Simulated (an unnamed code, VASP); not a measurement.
## One calculation of As, two programs

Contents of INCAR:

```
SYSTEM = As
  PREC = Accurate
  ENCUT = 520
  EDIFF = 1E-7
  ISMEAR = 0
  SIGMA = 0.1
  LREAL = .FALSE.
  LASPH = .TRUE.
  NELM = 60
  ALGO = Normal
  ISIF = 2
  LWAVE = .FALSE.
  LCHARG = .TRUE.
  GGA = PE
  LELF = .TRUE.
  LVHAR = .TRUE.
  NBANDS = 18
```

File KPOINTS:

```
regular mesh
0
G
  4 4 4
  0 0 0
```

The input POSCAR:

```
As
1.0
   -2.7483155000      2.7483155000      2.7483155000
    2.7483155000     -2.7483155000      2.7483155000
    2.7483155000      2.7483155000     -2.7483155000
As
4
Direct
    0.1433936700      0.1433936700      0.1433936700
    0.5000000000      0.0000000000      0.3566063300
    0.0000000000      0.3566063300      0.5000000000
    0.3566063300      0.5000000000      0.0000000000
```

Input for the unnamed code:

```yaml
crystal:
  lattice:
    - [-2.7483155, 2.7483155, 2.7483155]
    - [2.7483155, -2.7483155, 2.7483155]
    - [2.7483155, 2.7483155, -2.7483155]
  atoms:
    - { symbol: As, position: [0.14339367, 0.14339367, 0.14339367] }
    - { symbol: As, position: [0.5, 0.0, 0.35660633] }
    - { symbol: As, position: [0.0, 0.35660633, 0.5] }
    - { symbol: As, position: [0.35660633, 0.5, 0.0] }
basis:
  ecutwfc: 420
kpoints:
  mp_grid: { grid: [4, 4, 4] }
hamiltonian:
  xc: pbe
scf:
  occupations: { method: gaussian, width: 0.1 }
  lower_state_search: "off"
output:
  forces: true
  stress: true
  eigenvalues: true
```

Alike in both runs: task single point; functional PBE; k mesh 4 × 4 × 4; occupations gaussian, width 0.1 eV; no spin polarisation.

```csv
,VASP,unnamed code
version,VASP 6.6.1,unnamed code
potentials or method,"VASP PAW PBE potentials, release 64 (As)","scalar-relativistic, plane waves, PAW"
plane-wave cutoff (eV),520,420
valence electrons in the cell,20,60
```

|  | VASP | unnamed code | unnamed code less VASP |
| --- | --- | --- | --- |
| gap on the k mesh at the Fermi level (eV) | 1.43 | 1.45 | +0.018 |
| least direct gap on the mesh (eV) | 1.43 | 1.45 | +0.018 |
| rms of the force components (eV/Å) | 3.472 | 3.387 | -0.0847 |

Atom by atom the forces differ by 0.085 eV/Å (rms over components). With one functional, cell and mesh, what is left measures potentials, basis and numerics. VASP's potentials hold 20 valence electrons a cell and the unnamed code's 60, so a difference there can come from the potentials and not from the codes.

Cost of the runs:

- unnamed code: 3.5 s of wall time on 1 thread of an Intel Xeon at 2.5 GHz (Skylake/Cascade Lake), started by `dft run input.yaml --threads 1 --pin off --max-ram 2560MiB --backend cpu --events-out ev --progress --plain --runs-dir out`.

Each run was timed once on a host shared with other jobs, which can slow it. A run may also have computed things that aren't shown. The unnamed code was a development build. These times show the scale of the cost.
